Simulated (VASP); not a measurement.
# TiAl3 (I4/mmm) in VASP: single point with PBEsol

Aim: the single point of TiAl3 with PBEsol.

Program: VASP 6.6.1. These are calculated values, not measurements. Logs are shortened: lines on timing, memory, paths and dates and some standing lists are left out, and cuts for length are marked.

**1. The cell of the first run**

Symmetry: I4/mmm, No. 139, tetragonal system. The conventional cell has a = 3.948 Å, b = 3.948 Å, c = 23.690 Å, α = 90.00°, β = 90.00°, γ = 90.00°. Within 3.7 Å of Ti (site symmetry 4mm) lie 12 Al at 2.79 Å. Ti (site symmetry 4/mmm) has 12 Al at 2.79 Å within 3.7 Å. Within 3.7 Å of Al (site symmetry -4m2) lie 4 Ti at 2.79 Å and 8 Al at 2.79 Å. Al (site symmetry 2mm) has 8 Al at 2.79 Å and 4 Ti at 2.79 Å within 3.7 Å. Within 3.7 Å of Al (site symmetry 4mm) lie 4 Ti at 2.79 Å and 8 Al at 2.79 Å. Within 3.7 Å of Al (site symmetry 4/mmm) lie 8 Al at 2.79 Å and 4 Ti at 2.79 Å.

**2. Single point, PBEsol (the part above a cut slid along it)**

File INCAR:

```
PREC     = Accurate       # precision mode
ENCUT    = 500            # plane-wave cutoff, eV
EDIFF    = 1E-6           # SCF threshold, eV
ISMEAR   = 0              # smearing method
SIGMA    = 0.15           # smearing width, eV
LREAL    = False          # projectors in reciprocal space
LASPH    = True           # aspherical terms in the spheres
NELM     = 120            # most SCF steps
ALGO     = Normal         # electronic algorithm
ISIF     = 2              # what is computed and relaxed
LWAVE    = False          # write WAVECAR
LCHARG   = False          # write CHGCAR
GGA      = PS             # functional
ISYM     = 0            
NBANDS   = 44             # bands
GGA_COMPAT= False        
KPAR     = 4
```

File KPOINTS:

```
Automatic mesh
0
Gamma
  12 12 4
```

File POSCAR:

```
TiAl3
1.0
    0.0000000000     -3.9483448101      0.0000000000
    0.0000000000      0.0000000000     -3.9483448101
   11.8450344303     -1.9741724050      1.9741724050
Ti Al
3 9
Direct
   -0.1249916667      1.1249916667      0.2499833333
   -0.2916583333      1.2916583333      0.5833166667
   -0.4583250000      1.4583250000      0.9166500000
    0.4583416667      0.0416583333      0.0833166667
    0.2916750000      0.2083250000      0.4166500000
    0.1250083333      0.3749916667      0.7499833333
   -0.0416583333      0.5416583333      0.0833166667
   -0.2083250000      0.7083250000      0.4166500000
   -0.3749916667      0.8749916667      0.7499833333
    0.0416750000      0.9583250000      0.9166500000
    0.3750083333      0.6249916667      0.2499833333
    0.2083416667      0.7916583333      0.5833166667
```

Potentials or basis: VASP PAW PBE potentials, release 64 (Ti_sv, Al).

Run with:

```sh
$ cat potpaw_PBE.64/Ti_sv/POTCAR potpaw_PBE.64/Al/POTCAR > POTCAR
$ mpirun -np 4 vasp_std > vasp.out
```

OUTCAR:

```text
PREC = Accurate
   ENCUT = 500
   EDIFF = 1E-6
   ISMEAR = 0
   LREAL = False
   LASPH = True
   NELM = 120
   ISIF = 2
   GGA = PS
   ISYM = 0

 ion  position               nearest neighbor table
   1  0.875  0.125  0.250-   4 2.79   7 2.79   4 2.79   7 2.79  11 2.79  11 2.79  11 2.79  11 2.79
                             8 2.79   5 2.79   5 2.79   8 2.79
   2  0.708  0.292  0.583-   6 2.79   9 2.79   9 2.79   6 2.79  12 2.79  12 2.79  12 2.79  12 2.79
                             5 2.79   8 2.79   8 2.79   5 2.79
   3  0.542  0.458  0.917-  10 2.79  10 2.79  10 2.79  10 2.79   9 2.79   6 2.79   4 2.79   7 2.79
                             6 2.79   9 2.79   7 2.79   4 2.79
   4  0.458  0.042  0.083-   1 2.79  11 2.79  11 2.79   1 2.79   7 2.79   7 2.79   7 2.79   7 2.79
                            10 2.79   3 2.79   3 2.79  10 2.79
   5  0.292  0.208  0.417-   8 2.79   8 2.79   8 2.79   8 2.79   1 2.79  11 2.79  12 2.79   2 2.79
                            11 2.79   1 2.79  12 2.79   2 2.79
   6  0.125  0.375  0.750-   2 2.79  12 2.79   2 2.79  12 2.79   9 2.79   9 2.79   9 2.79   9 2.79
                            10 2.79   3 2.79   3 2.79  10 2.79
   7  0.958  0.542  0.083-   1 2.79  11 2.79   1 2.79  11 2.79   4 2.79   4 2.79   4 2.79   4 2.79
                            10 2.79   3 2.79   3 2.79  10 2.79
   8  0.792  0.708  0.417-   5 2.79   5 2.79   5 2.79   5 2.79   1 2.79  11 2.79  12 2.79   2 2.79
                            11 2.79   1 2.79  12 2.79   2 2.79
   9  0.625  0.875  0.750-   2 2.79  12 2.79  12 2.79   2 2.79   6 2.79   6 2.79   6 2.79   6 2.79
                            10 2.79   3 2.79   3 2.79  10 2.79
  10  0.042  0.958  0.917-   3 2.79   3 2.79   3 2.79   3 2.79   9 2.79   6 2.79   4 2.79   7 2.79
                             9 2.79   6 2.79   4 2.79   7 2.79
  11  0.375  0.625  0.250-   4 2.79   7 2.79   7 2.79   4 2.79   1 2.79   1 2.79   1 2.79   1 2.79
                             8 2.79   5 2.79   8 2.79   5 2.79
  12  0.208  0.792  0.583-   6 2.79   9 2.79   6 2.79   9 2.79   2 2.79   2 2.79   2 2.79   2 2.79
                             5 2.79   8 2.79   5 2.79   8 2.79

IMPORTANT INFORMATION: All symmetrisations will be switched off!
NOSYMM: (Re-)initialisation of all symmetry stuff for point group C_1.

----------------------------------------------------------------------------------------

                                     Primitive cell

  volume of cell :     184.6573

  direct lattice vectors                    reciprocal lattice vectors
     0.000000000 -3.948344810  0.000000000    -0.042211781 -0.253270686  0.000000000
     0.000000000  0.000000000 -3.948344810     0.042211781  0.000000000 -0.253270686
    11.845034430 -1.974172405  1.974172405     0.084423562  0.000000000  0.000000000

  length of vectors
     3.948344810  3.948344810 12.169616018     0.256764240  0.256764240  0.084423562

  position of ions in fractional coordinates (direct lattice)
     0.875008333  0.124991667  0.249983333
     0.708341667  0.291658333  0.583316667
     0.541675000  0.458325000  0.916650000
     0.458341667  0.041658333  0.083316667
     0.291675000  0.208325000  0.416650000
     0.125008333  0.374991667  0.749983333
     0.958341667  0.541658333  0.083316667
     0.791675000  0.708325000  0.416650000
     0.625008333  0.874991667  0.749983333
     0.041675000  0.958325000  0.916650000
     0.375008333  0.624991667  0.249983333
     0.208341667  0.791658333  0.583316667

  ion indices of the primitive-cell ions
   primitive index   ion index
                 1           1
                 2           2
                 3           3
                 4           4
                 5           5
                 6           6
                 7           7
                 8           8
                 9           9
                10          10
                11          11
                12          12

----------------------------------------------------------------------------------------

 KPOINTS: Automatic mesh

Automatic generation of k-mesh.
 Grid dimensions read from file:
 generate k-points for:   12   12    4

 Generating k-lattice:

  Cartesian coordinates                     Fractional coordinates (reciprocal lattice)
    -0.003517648 -0.021105891  0.000000000     0.083333333  0.000000000  0.000000000
     0.003517648  0.000000000 -0.021105891     0.000000000  0.083333333  0.000000000
     0.021105891  0.000000000  0.000000000     0.000000000  0.000000000  0.250000000

  Length of vectors
     0.021397020  0.021397020  0.021105891

  Shift w.r.t. Gamma in fractional coordinates (k-lattice)
     0.000000000  0.000000000  0.000000000

 -----------------------------------------------------------------------------
|                                                                             |
|           W    W    AA    RRRRR   N    N  II  N    N   GGGG   !!!           |
|           W    W   A  A   R    R  NN   N  II  NN   N  G    G  !!!           |
|           W    W  A    A  R    R  N N  N  II  N N  N  G       !!!           |
|           W WW W  AAAAAA  RRRRR   N  N N  II  N  N N  G  GGG   !            |
|           WW  WW  A    A  R   R   N   NN  II  N   NN  G    G                |
|           W    W  A    A  R    R  N    N  II  N    N   GGGG   !!!           |
|                                                                             |
|     Your reciprocal lattice and k-lattice belong to different lattice       |
|     classes:                                                                |
|                                                                             |
|        The reciprocal lattice is body-centered tetragonal,                  |
|        whereas your k-lattice is base-centered monoclinic.                  |
|                                                                             |
|     Results are often still useful ...                                      |
|                                                                             |
 -----------------------------------------------------------------------------

 WARNING: IBZKPT: internal override: KBLOWUP is changed to .FALSE.
      ... skipping the blow-up phase ...

 Subroutine IBZKPT returns following result:
 ===========================================

 Found    292 irreducible k-points:

 Following reciprocal coordinates:
            Coordinates               Weight
  0.000000  0.000000  0.000000      1.000000
  0.083333  0.000000 -0.000000      2.000000
  0.166667  0.000000 -0.000000      2.000000
  0.250000  0.000000 -0.000000      2.000000
  0.333333  0.000000  0.000000      2.000000
  0.416667  0.000000 -0.000000      2.000000
[... 16 lines left out ...]
  0.250000  0.166667  0.000000      2.000000
  0.333333  0.166667  0.000000      2.000000
 [... further k-points ...]
   k-points           NKPTS =    292   k-points in BZ     NKDIM =    292   number of bands    NBANDS=     44
   number of dos      NEDOS =    301   number of ions     NIONS =     12
   total plane-waves  NPLWV =  81000
   dimension x,y,z NGX =    30 NGY =   30 NGZ =   90
   dimension x,y,z NGXF=    60 NGYF=   60 NGZF=  180
   ions per type =               3   9
   NGX,Y,Z   is equivalent  to a cutoff of  12.63, 12.63, 12.29 a.u.
   NGXF,Y,Z  is equivalent  to a cutoff of  25.26, 25.26, 24.59 a.u.
 SYSTEM =  unknown system
   PREC   = accura    normal or accurate (medium, high low for compatibility)
   ISTART =      0    job   : 0-new  1-cont  2-samecut
   ICHARG =      2    charge: 1-file 2-atom 10-const
   ISPIN  =      1    spin polarized calculation?
   LNONCOLLINEAR =      F non collinear calculations
   LSORBIT =      F    spin-orbit coupling
   LASPH  =      T    aspherical Exc in radial PAW
   ENCUT  =  500.0 eV  36.75 Ry    6.06 a.u.   7.20  7.20 22.19*2*pi/ulx,y,z
   NELM   =    120;   NELMIN=  2; NELMDL= -5     # of ELM steps
   EDIFF  = 0.1E-05   stopping-criterion for ELM
   LREAL  =      F    real-space projection
   EDIFFG = 0.1E-04   stopping-criterion for IOM
   NSW    =      0    number of steps for IOM
   IBRION =     -1    ionic relax: 0-MD 1-quasi-New 2-CG
   NFREE  =      0    steps in history (QN), initial steepest desc. (CG)
   ISIF   =      2    stress and relaxation
   ISYM   =      0    0-nonsym 1-usesym 2-fastsym
   POTIM  = 0.5000    time-step for ionic-motion
   TEBEG  =    0.0;   TEEND  =   0.0 temperature during run
   PSTRESS=    0.0 pullay stress
   NELECT =      63.0000    total number of electrons
   NUPDOWN=      -1.0000    fix difference up-down
   EMIN   =  10.00;   EMAX   =-10.00  energy-range for DOS
   EFERMI =   0.00;   METHOD = LEGACY
   ISMEAR =     0;   SIGMA  =   0.15  broadening in eV -4-tet -1-fermi 0-gaus
   EFERMI_NEDOS =   21; number of points for ismear=-14 and -15
   IALGO  =     38    algorithm
   IMIX   =      4    mixing-type and parameters
     AMIX     =   0.40;   BMIX     =  1.00
     AMIX_MAG =   1.60;   BMIX_MAG =  1.00
  volume/ion in A,a.u.               =      15.39       103.84
  Fermi-wavevector in a.u.,A,eV,Ry     =   1.143930  2.161715 17.804261  1.308576
  Thomas-Fermi vector in A             =   2.280624
   LORBIT       =      0    0 simple, 1 ext, 2 COOP (PROOUT), +10 PAW based schemes
   GGA     = PS    functional components
   LHFCALC =     F    Hartree Fock is set to
   AEXX    =    0.0000 exact exchange contribution
   IVDW    =     0    specifies the selected vdW correction
   LEPSILON=     F    determine dielectric tensor
   LRPA    =     F    only Hartree local field effects (RPA)
 non-spin polarized calculation
 Gauss-broadening in eV      SIGMA  =   0.15
  energy-cutoff  :      500.00
  volume of cell :      184.66
 maximum number of plane-waves:      4718
 NGX is ok and might be reduce to    30

 number of electron      62.9999993 magnetization

 Free energy of the ion-electron system (eV)
  ---------------------------------------------------
  ext. energy  EPLUGINS =         0.00000000
  ---------------------------------------------------
  free energy    TOTEN  =       -66.34030995 eV

  energy without entropy =      -66.28106056  energy(sigma->0) =      -66.31068525

 E-fermi :   8.9298     XC(G=0): -10.9385

 val. band max:        8.9292754509   @ k =  -0.3333  -0.1667   0.2500
 cond. band min:       8.9340303733   @ k =   0.0000  -0.2500   0.2500
 fundamental gap:      0.0047549224
 Fermi energy:         8.9298271582

 k-point     1 :       0.0000    0.0000    0.0000
  band No.  band energies     occupation
      1     -47.7740      2.00000
      2     -47.5445      2.00000
      3     -47.5444      2.00000
      4     -24.1946      2.00000
      5     -24.1775      2.00000
      6     -24.1771      2.00000
[... 35 lines left out ...]
     42      10.4948      0.00000
     43      11.4310      0.00000

 k-point     2 :       0.0833    0.0000   -0.0000
  band No.  band energies     occupation
      1     -47.7739      2.00000
      2     -47.5444      2.00000
      3     -47.5443      2.00000
      4     -24.1944      2.00000
      5     -24.1787      2.00000
      6     -24.1772      2.00000
[... 1004 lines left out ...]
 k-point    24 :       0.3333    0.1667    0.0000
  band No.  band energies     occupation
      1     -47.7732      2.00000
      2     -47.5436      2.00000
      3     -47.5436      2.00000
      4     -24.1925      2.00000
      5     -24.1921      2.00000
      6     -24.1811      2.00000
[... 35 lines left out ...]
     42      11.4868      0.00000
     43      11.5348      0.00000

 [... further k-points ...]

 [bands above 43 left out]

------------------------ aborting loop because EDIFF is reached ----------------------------------------

  FORCE on cell =-STRESS in cart. coord.  units (eV):
  Direction    XX          YY          ZZ          XY          YZ          ZX
  --------------------------------------------------------------------------------------
  -------------------------------------------------------------------------------------
  Total        6.8071012     -2.3180325     -2.3180181      0.0009707     -0.0022997     -0.0009673
  in kB       59.0617505    -20.1123873    -20.1122630      0.0084221     -0.0199533     -0.0083932
  external PRESSURE =       6.2790334 kB  Pullay stress =       0.0000000 kB

 VOLUME and BASIS-vectors are now :
 -----------------------------------------------------------------------------
  energy-cutoff  :      500.00
  volume of cell :      184.66
      direct lattice vectors                 reciprocal lattice vectors
     0.000000000 -3.948344810  0.000000000    -0.042211781 -0.253270686  0.000000000
     0.000000000  0.000000000 -3.948344810     0.042211781  0.000000000 -0.253270686
    11.845034430 -1.974172405  1.974172405     0.084423562  0.000000000  0.000000000

 POSITION                                       TOTAL-FORCE (eV/Angst)
 -----------------------------------------------------------------------------------
      2.96106     -3.94834     -0.00000         1.456974     -0.000054      0.000054
      6.90941     -3.94834      0.00000        -0.000050     -0.000002      0.000001
     10.85775     -3.94834     -0.00000        -1.457020      0.000053     -0.000051
      0.98689     -1.97417      0.00000         0.000027      0.000031      0.000030
      4.93523     -1.97417     -0.00000        -0.040211     -0.000100      0.000181
      8.88358     -1.97417     -0.00000         0.040218      0.000101     -0.000182
      0.98689     -3.94834     -1.97417         0.000027     -0.000031     -0.000031
      4.93523     -3.94834     -1.97417        -0.040212     -0.000181      0.000100
      8.88358     -3.94834     -1.97417         0.040218      0.000182     -0.000101
     10.85775     -1.97417     -1.97417         0.147951      0.000033     -0.000034
      2.96106     -1.97417     -1.97417        -0.147923     -0.000032      0.000033
      6.90941     -1.97417     -1.97417        -0.000000      0.000001     -0.000001
 -----------------------------------------------------------------------------------
    total drift:                               -0.000125     -0.000003      0.000006

  FREE ENERGIE OF THE ION-ELECTRON SYSTEM (eV)
  ---------------------------------------------------
  free  energy   TOTEN  =       -66.3403099484 eV

  energy  without entropy=      -66.2810605597  energy(sigma->0) =      -66.31068525
```

Run time: 18 min. Hardware: 4 MPI ranks of Oxide Virtual Turin-like, shared host; peak memory 1.5 GiB.

Results:

- Free energy: -66.3403 eV
- Pressure: 0.6 GPa
- Largest force: 1.457 eV/Å
- Band gap on the k mesh: zero (an odd number of electrons rules out a gap without spin polarisation)

Forces on the atoms (eV/Å):
```
Ti   1.457  0.000  0.000
Ti   0.000  0.000  0.000
Ti  -1.457  0.000  0.000
Al   0.000  0.000  0.000
Al  -0.040  0.000  0.000
Al   0.040  0.000  0.000
Al   0.000  0.000  0.000
Al  -0.040  0.000  0.000
Al   0.040  0.000  0.000
Al   0.148  0.000  0.000
Al  -0.148  0.000  0.000
Al   0.000  0.000  0.000
```

Stress tensor (GPa, compression positive):
```
 5.91  0.00  0.00
 0.00 -2.01  0.00
 0.00  0.00 -2.01
```

Levels at points of the mesh, in eV from the Fermi level:
```
           k point  band 29  band 30  band 31  band 32  band 33  band 34
(0.00, 0.00, 0.00)    -0.55     0.23     0.25     0.36     0.36     0.42
(0.50, 0.00, 0.00)    -0.92    -0.46     0.17     0.59     0.70     0.80
(0.00, 0.50, 0.00)    -0.92    -0.46     0.17     0.59     0.70     0.80
(0.50, 0.50, 0.00)    -1.88    -1.71    -1.59    -1.10    -0.50     0.84
(0.00, 0.00, 0.50)    -0.71     0.14     0.27     0.28     0.28     0.42
(0.50, 0.00, 0.50)    -0.92    -0.46     0.17     0.59     0.70     0.80
(0.00, 0.50, 0.50)    -0.92    -0.46     0.17     0.59     0.70     0.80
(0.50, 0.50, 0.50)    -1.88    -1.71    -1.59    -1.10    -0.50     0.84
```

Caveat: the cell differs from its parent crystal (the part above a cut slid along it); the stress differs along the axes, from -2 to 6 GPa; the PAW data sets were made with another functional, which shifts forces and pressure a little.
